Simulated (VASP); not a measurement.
Ta9N8: relaxation of the atoms with PBEsol

System: Ta9N8, a slab with vacuum.

```
Ta N
1.0
     5.00470    0.00000    0.00000
     0.00000    6.53437    0.00000
     0.00000    0.00000   25.36646
Ta N
18 16
Cartesian
  2.5024 5.8955 7.5000
  0.0000 2.6283 7.5000
  0.0000 5.2567 8.7958
  2.5024 1.9895 8.7958
  2.5024 4.6178 10.0916
  0.0000 1.3506 10.0916
  0.0000 3.9789 11.3874
  2.5024 0.7118 11.3874
  2.5024 3.3401 12.6832
  0.0000 0.0729 12.6832
  0.0000 2.7012 13.9790
  2.5024 5.9684 13.9790
  2.5024 2.0624 15.2748
  0.0000 5.3296 15.2748
  0.0000 1.4235 16.5707
  2.5024 4.6907 16.5707
  2.5024 0.7847 17.8665
  0.0000 4.0519 17.8665
  0.8341 0.6753 8.1479
  1.6682 3.9425 8.1479
  3.3365 0.0365 9.4437
  4.1706 3.3036 9.4437
  0.8341 5.9320 10.7395
  1.6682 2.6648 10.7395
  3.3365 5.2931 12.0353
  4.1706 2.0259 12.0353
  0.8341 4.6543 13.3311
  1.6682 1.3871 13.3311
  3.3365 4.0154 14.6269
  4.1706 0.7482 14.6269
  0.8341 3.3766 15.9228
  1.6682 0.1094 15.9228
  3.3365 2.7377 17.2186
  4.1706 6.0049 17.2186
```

* Program: VASP 6.6.1
* Task: relaxation of the atoms
* Functional: PBEsol
* Potentials or basis: VASP PAW PBE potentials, release 64 (Ta_pv, N)
* Cutoff: 520 eV
* k mesh: 7 × 6 × 1
* Occupations: gaussian, width 0.1 eV
* Spin: no spin polarisation
* Dipole correction: yes
* Further INCAR settings: LREAL = Auto; ALGO = Normal; EDIFF = 1e-07; IBRION = 2; EDIFFG = -0.02; NSW = 80

The energy gained by relaxing is 49.0 meV/atom and the ionic steps are 12. The largest force after relaxing is 0.017 eV/Å and the band gap on the k mesh is zero (bands 139 and 140 overlap by 0.67 eV).

Forces on the atoms (eV/Å):
```
Ta   0.000 -0.012  0.004
Ta   0.000 -0.012  0.004
Ta  -0.008 -0.001  0.011
Ta   0.008 -0.001  0.011
Ta   0.005 -0.008  0.006
Ta  -0.005 -0.008  0.006
Ta   0.003  0.003  0.001
Ta  -0.003  0.003  0.001
Ta   0.000  0.000  0.000
Ta   0.000  0.000  0.000
Ta  -0.003 -0.003 -0.001
Ta   0.003 -0.003 -0.001
Ta  -0.005  0.008 -0.006
Ta   0.005  0.008 -0.006
Ta   0.008  0.001 -0.011
Ta  -0.008  0.001 -0.011
Ta   0.000  0.012 -0.004
Ta   0.000  0.012 -0.004
N    0.000  0.001  0.016
N    0.000  0.001  0.016
N   -0.001  0.001 -0.005
N    0.001  0.001 -0.005
N   -0.006 -0.016  0.005
N    0.006 -0.016  0.005
N    0.005 -0.005  0.003
N   -0.005 -0.005  0.003
N    0.005  0.005 -0.003
N   -0.005  0.005 -0.003
N   -0.006  0.016 -0.005
N    0.006  0.016 -0.005
N   -0.001 -0.001  0.005
N    0.001 -0.001  0.005
N    0.000 -0.001 -0.016
N    0.000 -0.001 -0.016
```

Step by step:
| step | energy change (eV) | largest force (eV/Å) | pressure (GPa) |
| --- | --- | --- | --- |
| 1 | 0.0000 | 2.7096 | -3.84 |
| 2 | -1.3882 | 0.6236 | -1.82 |
| 3 | -1.3939 | 0.5398 | -1.63 |
| 4 | -1.5650 | 0.3644 | -1.37 |
| 5 | -1.6128 | 0.3128 | -1.08 |
| 6 | -1.6581 | 0.1264 | -1.12 |
| 7 | -1.6581 | 0.1234 | -1.12 |
| 8 | -1.6653 | 0.0452 | -1.08 |
| 9 | -1.6653 | 0.0522 | -1.07 |
| 10 | -1.6666 | 0.0320 | -1.05 |
| 11 | -1.6667 | 0.0311 | -1.05 |
| 12 | -1.6673 | 0.0174 | -1.00 |

Final structure:
```
Ta N
1.0
     5.00470    0.00000    0.00000
     0.00000    6.53437    0.00000
     0.00000    0.00000   25.36646
Ta N
18 16
Direct
  0.49826 0.88541 0.30238
  0.00174 0.38541 0.30238
  0.00518 0.81321 0.34585
  0.49482 0.31321 0.34585
  0.49658 0.71163 0.39645
  0.00342 0.21163 0.39645
  0.99945 0.60967 0.44911
  0.50055 0.10967 0.44911
  0.50000 0.51116 0.50000
  0.00000 0.01116 0.50000
  0.00055 0.41264 0.55089
  0.49945 0.91264 0.55089
  0.50342 0.31068 0.60355
  0.99658 0.81068 0.60355
  0.99482 0.20910 0.65415
  0.50518 0.70910 0.65415
  0.50174 0.13691 0.69762
  0.99826 0.63691 0.69762
  0.18605 0.10566 0.31906
  0.31395 0.60566 0.31906
  0.66310 0.00923 0.37163
  0.83690 0.50923 0.37163
  0.16377 0.90941 0.42387
  0.33623 0.40941 0.42387
  0.66655 0.80950 0.47437
  0.83345 0.30950 0.47437
  0.16655 0.71282 0.52563
  0.33345 0.21282 0.52563
  0.66377 0.61291 0.57613
  0.83623 0.11291 0.57613
  0.16310 0.51309 0.62837
  0.33690 0.01309 0.62837
  0.68605 0.41666 0.68094
  0.81395 0.91666 0.68094
```

Levels at points of the mesh, in eV from the Fermi level:
```
           k point  band 136  band 137  band 138  band 139  band 140  band 141
(0.00, 0.00, 0.00)     -0.33     -0.28     -0.26      0.01      0.02      0.30
(0.00, 0.50, 0.00)     -0.17     -0.12     -0.12      0.15      0.15      0.45
```

Wall time 83 min on 1 × NVIDIA H100 80GB with 1 thread of AMD EPYC 7R13 Processor (Zen 3) (shared host), peak memory 2.5 GiB.

Caveat: the PAW data sets were made with another functional, which shifts forces and pressure a little; spin-orbit coupling is left out, which moves the levels of the heavy elements.
